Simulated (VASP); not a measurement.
# HgH5 (P6/mmm) in VASP: single point with PBE

Aim: the single point of HgH5 with PBE.

Program: VASP 6.6.1. These are calculated values, not measurements. Logs are shortened: lines on timing, memory, paths and dates and some standing lists are left out, and cuts for length are marked.

## 1. The cell of the first run

Symmetry: P6/mmm, No. 191, hexagonal system. Conventional cell: a = 4.136 Å, b = 4.136 Å, c = 2.769 Å, α = 90.00°, β = 90.00°, γ = 120.00°. Within 3.2 Å of Hg (site symmetry 6/mmm) lie 18 H at 2.39 to 2.49 Å and 2 Hg at 2.77 Å. H (site symmetry mmm) has 8 H at 1.83 to 2.07 Å and 4 Hg at 2.49 Å within 2.5 Å. H (site symmetry -6m2) has 9 H at 1.83 to 2.39 Å and 3 Hg at 2.39 Å within 2.4 Å.

The cell was generated, and may not be a known phase.

## 2. Single point, PBE

Contents of INCAR:

```
PREC = Accurate ; ENCUT = 1230
EDIFF = 1E-6 ; ISMEAR = 0
SIGMA = 0.1 ; LREAL = F
LASPH = T ; NELM = 120
ALGO = Normal ; ISIF = 2
LWAVE = F ; LCHARG = F
GGA = PE ; NBANDS = 22
GGA_COMPAT = F
```

Contents of KPOINTS:

```
regular mesh
0
Gamma
  12 12 14
```

Contents of POSCAR:

```
HgH5
1.0
    4.1359246776      0.0000000000      0.0000000000
   -2.0679623388      3.5818158389      0.0000000000
    0.0000000000      0.0000000000      2.7687406357
Hg H
1 5
Direct
    0.0000000000      0.0000000000      0.0000000000
    0.0000000000      0.5000000000      0.5000000000
    0.3333333333      0.6666666667      0.0000000000
    0.6666666667      0.3333333333      0.0000000000
    0.5000000000      0.0000000000      0.5000000000
    0.5000000000      0.5000000000      0.5000000000
```

Potentials or basis: VASP PAW PBE potentials, release 64 (Hg_sv_GW, H_h).

Started as:

```console
> cat potpaw_PBE.64/Hg_sv_GW/POTCAR potpaw_PBE.64/H_h/POTCAR > POTCAR
> mpirun -np 1 vasp_std > vasp.out
```

OUTCAR:

```text
PREC = Accurate
   ENCUT = 1230
   EDIFF = 1E-6
   ISMEAR = 0
   LREAL = F
   LASPH = T
   NELM = 120
   ISIF = 2
   GGA = PE

 ion  position               nearest neighbor table
   1  0.000  0.000  0.000-
   2  0.000  0.500  0.500-
   3  0.333  0.667  0.000-
   4  0.667  0.333  0.000-
   5  0.500  0.000  0.500-
   6  0.500  0.500  0.500-

  LATTYP: Found a hexagonal cell.
 ALAT       =     4.1359246776
 C/A-ratio  =     0.6694369099

  Lattice vectors:

 A1 = (   4.1359246776,   0.0000000000,   0.0000000000)
 A2 = (  -2.0679623388,   3.5818158389,   0.0000000000)
 A3 = (   0.0000000000,   0.0000000000,   2.7687406357)

Analysis of symmetry for initial positions (statically):
=====================================================================
 Subroutine PRICEL returns:
 Original cell was already a primitive cell.

 Routine SETGRP: Setting up the symmetry group for a
 hexagonal supercell.

 Subroutine GETGRP returns: Found 24 space group operations
 (whereof 24 operations were pure point group operations)
 out of a pool of 24 trial point group operations.

The static configuration has the point symmetry D_6h.

Analysis of symmetry for dynamics (positions and initial velocities):
=====================================================================
 Subroutine PRICEL returns:
 Original cell was already a primitive cell.

 Routine SETGRP: Setting up the symmetry group for a
 hexagonal supercell.

 Subroutine GETGRP returns: Found 24 space group operations
 (whereof 24 operations were pure point group operations)
 out of a pool of 24 trial point group operations.

The dynamic configuration has the point symmetry D_6h.

 Subroutine INISYM returns: Found 24 space group operations
 (whereof 24 operations are pure point group operations),
 and found     1 'primitive' translations

----------------------------------------------------------------------------------------

                                     Primitive cell

  volume of cell :      41.0165

  direct lattice vectors                    reciprocal lattice vectors
     4.135924678  0.000000000  0.000000000     0.241783900  0.139594000  0.000000000
    -2.067962339  3.581815839  0.000000000     0.000000000  0.279188000  0.000000000
     0.000000000  0.000000000  2.768740636     0.000000000  0.000000000  0.361175036

  length of vectors
     4.135924678  4.135924678  2.768740636     0.279188000  0.279188000  0.361175036

  position of ions in fractional coordinates (direct lattice)
     0.000000000  0.000000000  0.000000000
     0.000000000  0.500000000  0.500000000
     0.333333333  0.666666667  0.000000000
     0.666666667  0.333333333  0.000000000
     0.500000000  0.000000000  0.500000000
     0.500000000  0.500000000  0.500000000

  ion indices of the primitive-cell ions
   primitive index   ion index
                 1           1
                 2           2
                 3           3
                 4           4
                 5           5
                 6           6

----------------------------------------------------------------------------------------

 KPOINTS: regular mesh

Automatic generation of k-mesh.
 Grid dimensions read from file:
 generate k-points for:   12   12   14

 Generating k-lattice:

  Cartesian coordinates                     Fractional coordinates (reciprocal lattice)
     0.020148658  0.011632833  0.000000000     0.083333333  0.000000000  0.000000000
     0.000000000  0.023265667  0.000000000     0.000000000  0.083333333  0.000000000
     0.000000000  0.000000000  0.025798217     0.000000000  0.000000000  0.071428571

  Length of vectors
     0.023265667  0.023265667  0.025798217

  Shift w.r.t. Gamma in fractional coordinates (k-lattice)
     0.000000000  0.000000000  0.000000000

 Subroutine IBZKPT returns following result:
 ===========================================

 Found    152 irreducible k-points:

 Following reciprocal coordinates:
            Coordinates               Weight
  0.000000  0.000000  0.000000      1.000000
  0.083333  0.000000  0.000000      6.000000
  0.166667  0.000000  0.000000      6.000000
  0.250000  0.000000  0.000000      6.000000
  0.333333  0.000000  0.000000      6.000000
  0.416667  0.000000  0.000000      6.000000
[... 16 lines left out ...]
  0.250000  0.000000  0.071429     12.000000
  0.333333  0.000000  0.071429     12.000000
 [... further k-points ...]
   k-points           NKPTS =    152   k-points in BZ     NKDIM =    152   number of bands    NBANDS=     22
   number of dos      NEDOS =    301   number of ions     NIONS =      6
   total plane-waves  NPLWV =  73728
   dimension x,y,z NGX =    48 NGY =   48 NGZ =   32
   dimension x,y,z NGXF=    96 NGYF=   96 NGZF=   64
   ions per type =               1   5
   NGX,Y,Z   is equivalent  to a cutoff of  19.29, 19.29, 19.21 a.u.
   NGXF,Y,Z  is equivalent  to a cutoff of  38.59, 38.59, 38.43 a.u.
 SYSTEM =  unknown system
   PREC   = accura    normal or accurate (medium, high low for compatibility)
   ISTART =      0    job   : 0-new  1-cont  2-samecut
   ICHARG =      2    charge: 1-file 2-atom 10-const
   ISPIN  =      1    spin polarized calculation?
   LNONCOLLINEAR =      F non collinear calculations
   LSORBIT =      F    spin-orbit coupling
   LASPH  =      T    aspherical Exc in radial PAW
   ENCUT  = 1230.0 eV  90.40 Ry    9.51 a.u.  11.83 11.83  7.92*2*pi/ulx,y,z
   NELM   =    120;   NELMIN=  2; NELMDL= -5     # of ELM steps
   EDIFF  = 0.1E-05   stopping-criterion for ELM
   LREAL  =      F    real-space projection
   EDIFFG = 0.1E-04   stopping-criterion for IOM
   NSW    =      0    number of steps for IOM
   IBRION =     -1    ionic relax: 0-MD 1-quasi-New 2-CG
   NFREE  =      0    steps in history (QN), initial steepest desc. (CG)
   ISIF   =      2    stress and relaxation
   ISYM   =      2    0-nonsym 1-usesym 2-fastsym
   POTIM  = 0.5000    time-step for ionic-motion
   TEBEG  =    0.0;   TEEND  =   0.0 temperature during run
   PSTRESS=    0.0 pullay stress
   NELECT =      25.0000    total number of electrons
   NUPDOWN=      -1.0000    fix difference up-down
   EMIN   =  10.00;   EMAX   =-10.00  energy-range for DOS
   EFERMI =   0.00;   METHOD = LEGACY
   ISMEAR =     0;   SIGMA  =   0.10  broadening in eV -4-tet -1-fermi 0-gaus
   EFERMI_NEDOS =   21; number of points for ismear=-14 and -15
   IALGO  =     38    algorithm
   IMIX   =      4    mixing-type and parameters
     AMIX     =   0.40;   BMIX     =  1.00
     AMIX_MAG =   1.60;   BMIX_MAG =  1.00
  volume/ion in A,a.u.               =       6.84        46.13
  Fermi-wavevector in a.u.,A,eV,Ry     =   1.388040  2.623016 26.213750  1.926656
  Thomas-Fermi vector in A             =   2.512204
   LORBIT       =      0    0 simple, 1 ext, 2 COOP (PROOUT), +10 PAW based schemes
   GGA     = PE    functional components
   LHFCALC =     F    Hartree Fock is set to
   AEXX    =    0.0000 exact exchange contribution
   IVDW    =     0    specifies the selected vdW correction
   LEPSILON=     F    determine dielectric tensor
   LRPA    =     F    only Hartree local field effects (RPA)
 non-spin polarized calculation
 Gauss-broadening in eV      SIGMA  =   0.10
  energy-cutoff  :     1230.00
  volume of cell :       41.02
 maximum number of plane-waves:      4056
 NGX is ok and might be reduce to    48

 number of electron      25.0000000 magnetization

 Free energy of the ion-electron system (eV)
  ---------------------------------------------------
  ext. energy  EPLUGINS =         0.00000000
  ---------------------------------------------------
  free energy    TOTEN  =        -9.35852101 eV

  energy without entropy =       -9.35227977  energy(sigma->0) =       -9.35540039

 E-fermi :   4.1169     XC(G=0): -11.0809

 val. band max:        4.1125814101   @ k =   0.0833   0.0000   0.0714
 cond. band min:       4.1223160930   @ k =   0.0833   0.0833   0.2857
 fundamental gap:      0.0097346829
 Fermi energy:         4.1168747609

 k-point     1 :       0.0000    0.0000    0.0000
  band No.  band energies     occupation
      1    -111.0521      2.00000
      2     -59.4250      2.00000
      3     -59.3801      2.00000
      4     -59.3801      2.00000
      5      -7.6104      2.00000
      6      -4.6889      2.00000
[... 14 lines left out ...]
     21      22.6866      0.00000
     22      24.1040      0.00000

 k-point     2 :       0.0833    0.0000    0.0000
  band No.  band energies     occupation
      1    -111.0521      2.00000
      2     -59.4250      2.00000
      3     -59.3802      2.00000
      4     -59.3801      2.00000
      5      -7.5254      2.00000
      6      -4.6855      2.00000
[... 14 lines left out ...]
     21      22.9236      0.00000
     22      24.3955      0.00000

 k-point     3 :       0.1667    0.0000    0.0000
  band No.  band energies     occupation
      1    -111.0521      2.00000
      2     -59.4250      2.00000
      3     -59.3803      2.00000
      4     -59.3802      2.00000
      5      -7.2735      2.00000
      6      -4.6767      2.00000
[... 14 lines left out ...]
     21      23.2645      0.00000
     22      23.3606      0.00000
[... 476 lines left out ...]
 k-point    23 :       0.2500    0.0000    0.0714
  band No.  band energies     occupation
      1    -111.0518      2.00000
      2     -59.4316      2.00000
      3     -59.3799      2.00000
      4     -59.3797      2.00000
      5      -6.7610      2.00000
      6      -4.5481      2.00000
[... 14 lines left out ...]
     21      22.4655      0.00000
     22      22.8678      0.00000

 k-point    24 :       0.3333    0.0000    0.0714
  band No.  band energies     occupation
      1    -111.0518      2.00000
      2     -59.4316      2.00000
      3     -59.3801      2.00000
      4     -59.3797      2.00000
      5      -6.2241      2.00000
      6      -4.5425      2.00000
[... 14 lines left out ...]
     21      21.2413      0.00000
     22      21.2841      0.00000

 [... further k-points ...]

------------------------ aborting loop because EDIFF is reached ----------------------------------------

  FORCE on cell =-STRESS in cart. coord.  units (eV):
  Direction    XX          YY          ZZ          XY          YZ          ZX
  --------------------------------------------------------------------------------------
  -------------------------------------------------------------------------------------
  Total        0.0151667      0.0151667      0.0085474     -0.0000000     -0.0000000     -0.0000000
  in kB        0.5924375      0.5924375      0.3338774     -0.0000000     -0.0000000     -0.0000000
  external PRESSURE =       0.5062508 kB  Pullay stress =       0.0000000 kB

 VOLUME and BASIS-vectors are now :
 -----------------------------------------------------------------------------
  energy-cutoff  :     1230.00
  volume of cell :       41.02
      direct lattice vectors                 reciprocal lattice vectors
     4.135924678  0.000000000  0.000000000     0.241783900  0.139594000  0.000000000
    -2.067962339  3.581815839  0.000000000     0.000000000  0.279188000  0.000000000
     0.000000000  0.000000000  2.768740636     0.000000000  0.000000000  0.361175036

 POSITION                                       TOTAL-FORCE (eV/Angst)
 -----------------------------------------------------------------------------------
      0.00000      0.00000      0.00000        -0.000000      0.000000     -0.000000
     -1.03398      1.79091      1.38437        -0.000000      0.000000     -0.000000
     -0.00000      2.38788      0.00000         0.000000     -0.000000      0.000000
      2.06796      1.19394      0.00000        -0.000000     -0.000000     -0.000000
      2.06796      0.00000      1.38437        -0.000000      0.000000     -0.000000
      1.03398      1.79091      1.38437        -0.000000      0.000000     -0.000000
 -----------------------------------------------------------------------------------
    total drift:                                0.000000     -0.000000      0.000000

  FREE ENERGIE OF THE ION-ELECTRON SYSTEM (eV)
  ---------------------------------------------------
  free  energy   TOTEN  =        -9.3585210101 eV

  energy  without entropy=       -9.3522797731  energy(sigma->0) =       -9.35540039
```

It took 7.2 min on 1 thread of Intel Xeon Platinum 8259CL at 2.50GHz (Skylake/Cascade Lake), shared host; peak memory 0.69 GiB.

What came out:

```
Free energy            : -9.3585 eV
Pressure               : 0.1 GPa
Band gap on the k mesh : zero (an odd number of electrons rules out a gap without spin polarisation)
```

Caveat: spin-orbit coupling is left out, which moves the levels of the heavy elements; an odd number of electrons without spin polarisation forces a metal; a magnetic or distorted state may lie lower.
